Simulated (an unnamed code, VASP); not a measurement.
**Bi: VASP beside the unnamed code**

The input INCAR:

```
SYSTEM = Bi
PREC = Accurate
ENCUT = 520
EDIFF = 1E-6
ISMEAR = 0
SIGMA = 0.01
LREAL = .FALSE.
LASPH = .TRUE.
NELM = 100
ALGO = Normal
ISIF = 2
LWAVE = .FALSE.
LCHARG = .TRUE.
LDIPOL = .TRUE.
IDIPOL = 3
DIPOL = 0.5 0.5 0.324
GGA = PE
LELF = .TRUE.
LVHAR = .TRUE.
LVACPOTAV = .TRUE.
NBANDS = 38
```

The input KPOINTS:

```
Automatic mesh
0
G
  4 4 1
  0 0 0
```

The input POSCAR:

```
Bi
1.0
    5.1182504689      0.0000000000      0.0000000000
    0.0000000000      4.5196968759      0.0000000000
    0.0000000000      0.0000000000     29.3597916812
Bi
4
Direct
    0.0480844891      0.0000000000      0.3738669590
    0.4519155109      0.5000000000      0.3738669590
    0.5480844891      0.5000000000      0.2732765973
    0.9519155109      0.0000000000      0.2732765973
```

Input for the unnamed code:

```yaml
crystal:
  lattice:
    - [5.1182504689, 0.0, 0.0]
    - [0.0, 4.5196968759, 0.0]
    - [0.0, 0.0, 29.3597916812]
  atoms:
    - { symbol: Bi, position: [0.0480844891, 0.0, 0.373866959] }
    - { symbol: Bi, position: [0.4519155109, 0.5, 0.373866959] }
    - { symbol: Bi, position: [0.5480844891, 0.5, 0.2732765973] }
    - { symbol: Bi, position: [0.9519155109, 0.0, 0.2732765973] }
  periodic: [true, true, false]
kpoints:
  mp_grid: { grid: [4, 4, 1] }
hamiltonian:
  xc: pbe
scf:
  occupations: { method: fixed }
  n_extra_bands: 5
  mixing: { ndim: 2 }
  max_iter: 86
output:
  forces: true
  stress: true
  eigenvalues: true
```

Alike in both runs: task single point; functional PBE; k mesh 4 × 4 × 1; no spin polarisation.

```csv
,VASP,unnamed code
version,VASP 6.6.1,unnamed code
potentials or method,"VASP PAW PBE potentials, release 64 (Bi_d)",plane waves
plane-wave cutoff (eV),520,420
occupations,"gaussian, width 0.01 eV",fixed
valence electrons in the cell,60,60
```

VASP gave:

```
gap on the k mesh at the Fermi level (eV) : 0.54
rms of the force components (eV/Å)        : 0.097
```

Task: What did the unnamed code give for the same quantities?

Result: gap on the k mesh at the Fermi level (eV): 0.55; rms of the force components (eV/Å): 0.092.

Atom by atom the forces differ by 0.005 eV/Å (rms over components).

Neither program's run includes spin-orbit coupling.

Run times:

|  | VASP | unnamed code |
| --- | --- | --- |
| wall time | not given | 11 s |
| run on | 1 core | 4 threads |
| processor | Intel Xeon 6975P-C (Granite Rapids) | Arm Neoverse N1 |
| launch command | `mpirun -np 1 vasp_std > vasp.out` | `dft run input.yaml --threads 4 --pin off --max-ram 4608MiB --backend cpu --events-out ev --progress --plain --runs-dir out` |

Each run was timed once on a shared host, so it is rough. A run may also have computed things that aren't shown. The unnamed code was a development build.
